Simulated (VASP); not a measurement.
Set up this calculation in VASP 6.6.1, as the native input.

```yaml
Task: single point
Functional: PBE
Potentials_or_basis: VASP PAW PBE potentials, release 64 (Zr_sv, Tl_d, F_h)
Cutoff: 1350 eV
k_mesh: 8 × 8 × 8
Occupations: gaussian, width 0.1 eV
Spin: no spin polarisation
Dipole_correction: no
Further_INCAR_settings: ALGO = Normal; EDIFF = 1e-06; NBANDS = 44
```

The structure of ZrTlF6 lies in POSCAR:

```
ZrTlF6
1.0
    0.0000000000      4.4461966974      4.4461966974
    4.4461966974      0.0000000000      4.4461966974
    4.4461966974      4.4461966974      0.0000000000
Zr Tl F
1 1 6
Direct
    0.0000000000      0.0000000000      0.0000000000
    0.5000000000      0.5000000000      0.5000000000
    0.7722941765      0.2277058235      0.2277058235
    0.2277058235      0.7722941765      0.7722941765
    0.2277058235      0.7722941765      0.2277058235
    0.7722941765      0.2277058235      0.7722941765
    0.2277058235      0.2277058235      0.7722941765
    0.7722941765      0.7722941765      0.2277058235
```

The input as run:

INCAR

```
ALGO = Normal
EDIFF = 1E-6
ENCUT = 1350
GGA = PE
GGA_COMPAT = F
ISIF = 2
ISMEAR = 0
LASPH = T
LCHARG = F
LREAL = F
LWAVE = F
NBANDS = 44
NELM = 120
PREC = Accurate
SIGMA = 0.1
```

KPOINTS

```
k-points
0
Gamma
  8 8 8
```

Potentials or basis: VASP PAW PBE potentials, release 64 (Zr_sv, Tl_d, F_h).

Command:

```sh
$ cat potpaw_PBE.64/Zr_sv/POTCAR potpaw_PBE.64/Tl_d/POTCAR potpaw_PBE.64/F_h/POTCAR > POTCAR
$ mpirun -np 1 vasp_std > vasp.out
```

Results of the run:

```yaml
Pressure: -0.2 GPa
Largest_force: 0.041 eV/Å
Band_gap_on_the_k_mesh: zero (an odd number of electrons rules out a gap without spin polarisation)
```

Caveat: spin-orbit coupling is left out, which moves the levels of the heavy elements; an odd number of electrons without spin polarisation forces a metal; a magnetic or distorted state may lie lower.

Wall time 14 min on 1 thread of Intel(R) Xeon(R) 6975P-C (Granite Rapids), with other jobs on the host, peak memory 1.5 GiB.
